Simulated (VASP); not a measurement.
B3H8N3: single point with PBE

The system is B3H8N3, a wire with vacuum.

```xyz
28
Lattice="14.8000 0.0000 0.0000 0.0000 14.1000 0.0000 0.0000 0.0000 4.2245" Properties=species:S:1:pos:R:3 pbc="T T T"
B     5.4841    6.6813    4.2237
B     8.0386    6.6813    4.2237
B     6.7614    8.8936    4.2237
B     8.0386    5.2064    2.1114
B     6.7614    7.4187    2.1114
B     9.3159    7.4187    2.1114
N     5.4841    6.6813    2.6411
N     8.0386    6.6813    2.6411
N     6.7614    8.8936    2.6411
N     8.0386    5.2064    0.5289
N     6.7614    7.4187    0.5289
N     9.3159    7.4187    0.5289
H     5.4841    5.5613    0.4014
H     4.5142    7.2413    0.4014
H     5.7914    9.4536    0.4014
H     7.7313    9.4536    0.4014
H     7.0687    4.6464    2.5137
H     9.0086    4.6464    2.5137
H    10.2858    6.8587    2.5137
H     9.3159    8.5387    2.5137
H     5.4841    5.7213    2.2964
H     4.6527    7.1613    2.2964
H     5.9300    9.3736    2.2964
H     7.5927    9.3736    2.2964
H     7.2073    4.7264    0.1841
H     8.8700    4.7264    0.1841
H    10.1473    6.9387    0.1841
H     9.3159    8.3787    0.1841
```

```yaml
Program: VASP 6.6.1
Task: single point
Functional: PBE
Potentials_or_basis: VASP PAW PBE potentials, release 64 (B, N, H)
Cutoff: 520 eV
k_mesh: 1 × 1 × 8
Occupations: gaussian, width 0.05 eV
Spin: no spin polarisation
```

```yaml
Largest_force: 1.338 eV/Å
Band_gap_on_the_k_mesh: 4.83 eV
```

Forces on the atoms (eV/Å):
```
B    0.199  0.207 -0.149
B   -0.514  0.295 -0.844
B   -0.082 -0.277 -0.148
B    0.082  0.277 -0.148
B    0.514 -0.295 -0.844
B   -0.199 -0.207 -0.149
N    0.251  0.753  1.077
N   -0.458  0.265 -0.004
N   -0.527 -0.594  1.077
N    0.527  0.594  1.077
N    0.458 -0.265 -0.004
N   -0.251 -0.753  1.077
H   -0.157 -0.847 -0.067
H   -0.668  0.342 -0.033
H   -0.630  0.407 -0.033
H    0.655  0.560 -0.067
H   -0.655 -0.560 -0.067
H    0.630 -0.407 -0.033
H    0.668 -0.342 -0.033
H    0.157  0.847 -0.067
H   -0.100  0.086 -0.204
H   -0.070 -0.293 -0.199
H    0.218  0.207 -0.199
H   -0.125  0.044 -0.204
H    0.125 -0.044 -0.204
H   -0.218 -0.207 -0.199
H    0.070  0.293 -0.199
H    0.100 -0.086 -0.204
```

Levels at points of the mesh, in eV from the valence-band top:
```csv
k point,band 30,band 31,band 32,band 33,band 34,band 35
"(0.00, 0.00, 0.00)",-0.24,-0.20,0.00,4.83,5.22,5.43
"(0.00, 0.00, 0.50)",-1.16,-0.95,-0.95,5.95,5.95,6.76
```

Wall time 8.6 min on 1 thread of Intel(R) Xeon(R) Platinum 8259CL CPU @ 2.50GHz (Skylake/Cascade Lake) (shared host), peak memory 0.8 GiB.
